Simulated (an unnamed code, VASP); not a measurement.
**CsSnI3: VASP beside the unnamed code**

```
Cs Sn I
1.0
     6.28599    0.00000    0.00000
     0.00000    6.28599    0.00000
     0.00000    0.00000    6.28599
Cs Sn I
1 1 3
Direct
  0.00000 0.00000 0.00000
  0.50000 0.50000 0.50000
  0.00000 0.50000 0.50000
  0.50000 0.00000 0.50000
  0.50000 0.50000 0.00000
```

Alike in both runs: task single point; functional r2SCAN; k mesh 6 × 6 × 6; occupations gaussian, width 0.02 eV; no spin polarisation.

|  | VASP | unnamed code |
| --- | --- | --- |
| version | VASP 6.6.1 | unnamed code |
| potentials or method | VASP PAW PBE potentials, release 64 (Cs_sv, Sn_d, I) | scalar-relativistic, plane waves, PAW |
| plane-wave cutoff (eV) | 520 | 500 |
| valence electrons in the cell | 44 | 74 |

|  | VASP | unnamed code | unnamed code less VASP |
| --- | --- | --- | --- |
| gap on the k mesh at the Fermi level (eV) | 0.60 | 0.60 | +0.001 |
| least direct gap on the mesh (eV) | 0.60 | 0.60 | +0.001 |
| pressure (GPa) | -0.5 | -0.5 | +0.01 |

VASP's potentials were made for PBE, not for r2SCAN. VASP's potentials hold 44 valence electrons a cell and the unnamed code's 74, so a difference there can come from the potentials and not from the codes.

Neither program's run includes spin-orbit coupling.

How long it took:

|  | VASP | unnamed code |
| --- | --- | --- |
| wall time | not given | 13 s |
| run on | 1 core | 2 threads |
| processor | Intel Xeon 6975P-C (Granite Rapids) | Arm Neoverse V2 |
| launch command | `mpirun -np 1 vasp_std > vasp.out` | `dft run input.yaml --threads 2 --pin off --max-ram 5120MiB --backend cpu --events-out ev --progress --plain --runs-dir out` |

Each time is that of a single run on a host shared with other jobs, which can slow it. A run may also have computed things that aren't shown. The unnamed code was a development build.
